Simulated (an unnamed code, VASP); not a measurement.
## One calculation of MgBeTe3, two programs

The input INCAR:

```
SYSTEM = MgBeTe3
PREC = Accurate
ENCUT = 600
EDIFF = 1E-6
ISMEAR = 0
SIGMA = 0.1
LREAL = .False.
LASPH = .True.
NELM = 80
ALGO = Normal
ISIF = 3
LWAVE = .False.
LCHARG = .False.
GGA = PE
IBRION = 2
NSW = 90
EDIFFG = -0.04
```

File KPOINTS:

```
regular mesh
0
Gamma
  4 4 4
  0 0 0
```

The input POSCAR:

```
MgBeTe3
1.0
    3.5858428100     -3.5798059300      0.0000000000
    3.5858428100      3.5798059300      0.0000000000
   -0.0143165700      0.0000000000      5.0649508700
Mg Be Te
1 1 3
Direct
    0.5014330100      0.5014330100      0.4850949900
    0.0023430000      0.0023430000      0.0014330000
    0.5054529900      0.0001140000      0.4821859900
    0.4937190100      0.4937190100      0.9849569800
    0.0001140000      0.5054529900      0.4821859900
```

Input for the unnamed code:

```yaml
crystal:
  lattice:
    - [3.58584281, -3.57980593, 0.0]
    - [3.58584281, 3.57980593, 0.0]
    - [-0.01431657, 0.0, 5.06495087]
  atoms:
    - { symbol: Mg, position: [0.50143301, 0.50143301, 0.48509499] }
    - { symbol: Be, position: [0.002343, 0.002343, 0.001433] }
    - { symbol: Te, position: [0.50545299, 0.000114, 0.48218599] }
    - { symbol: Te, position: [0.49371901, 0.49371901, 0.98495698] }
    - { symbol: Te, position: [0.000114, 0.50545299, 0.48218599] }
basis:
  ecutwfc: 420
kpoints:
  mp_grid: { grid: [4, 4, 4] }
hamiltonian:
  xc: pbe
scf:
  occupations: { method: gaussian, width: 0.1 }
  lower_state_search: "off"
output:
  forces: true
  stress: true
  eigenvalues: true
relax:
  adjacent_minimum: "off"
  f_tol: 0.04
  max_steps: 70
  cell: { stress_tol: 0.4 }
```

Change from the starting cell: species swapped into the TlAgBr3 type (Cm, No. 8).

Alike in both runs: task relaxation of cell and atoms; functional PBE; k mesh 4 × 4 × 4; occupations gaussian, width 0.1 eV; no spin polarisation.

```csv
,VASP,unnamed code
version,VASP 6.6.1,unnamed code
potentials or method,"VASP PAW PBE potentials, release 64 (Mg, Be, Te)","scalar-relativistic, plane waves, PAW"
plane-wave cutoff (eV),600,420
valence electrons in the cell,22,60
```

VASP gave:

* gap on the k mesh at the Fermi level, each at its own relaxed structure (eV): 0.36
* relaxed volume (Å³/atom): 34.60
* relaxed length of the cell vector where the two differ most in proportion (Å): 4.961

**Question.** Which values does the unnamed code return?

**Answer.** gap on the k mesh at the Fermi level, each at its own relaxed structure (eV): 0.38; relaxed volume (Å³/atom): 34.45; relaxed length of the cell vector where the two differ most in proportion (Å): 4.950.

VASP's potentials hold 22 valence electrons a cell and the unnamed code's 60, so a difference there can come from the potentials and not from the codes.

Spin-orbit coupling is off throughout. Noted on VASP's run: the volume moved by over 15 %.

How long it took:

- unnamed code: 221 s of wall time on 1 thread of an Intel Xeon Platinum 8259CL (Skylake/Cascade Lake), started by `dft run input.yaml --threads 1 --pin off --max-ram 2560MiB --backend cpu --events-out ev --progress --plain --runs-dir out`.

Each time is that of a single run on a host shared with other jobs, which can slow it. The unnamed code's time covers its whole relaxation, of 19 steps. The unnamed code was a development build.
